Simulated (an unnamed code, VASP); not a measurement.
## Two plane-wave programs on Br

```
Br
1.0
     5.35502   -2.38942    0.00000
     5.35502    2.38942    0.00000
     0.00000    0.00000    9.08823
Br
4
Direct
  0.87667 0.12333 0.11440
  0.62333 0.37667 0.61440
  0.12333 0.87667 0.88560
  0.37667 0.62333 0.38560
```

Alike in both runs: task single point; functional revPBE; k mesh 7 × 7 × 4; occupations fermi-dirac, width 0.05 eV; no spin polarisation.

|  | VASP | unnamed code |
| --- | --- | --- |
| version | VASP 6.6.1 | unnamed code |
| potentials or method | VASP PAW PBE potentials, release 64 (Br) | plane waves (420 eV) with PAW, scalar-relativistic |
| plane-wave cutoff (eV) | 520 | 420 |
| valence electrons in the cell | 28 | 28 |

|  | VASP | unnamed code | unnamed code less VASP |
| --- | --- | --- | --- |
| pressure (GPa) | -0.5 | -0.5 | 0.00 |
| traceless stress, the component that is largest in VASP (GPa) | -0.57 | -0.57 | -0.004 |

VASP's potentials were made for PBE, not for revPBE. The functional is the same, so the differences come from potentials, cutoffs and numerics.
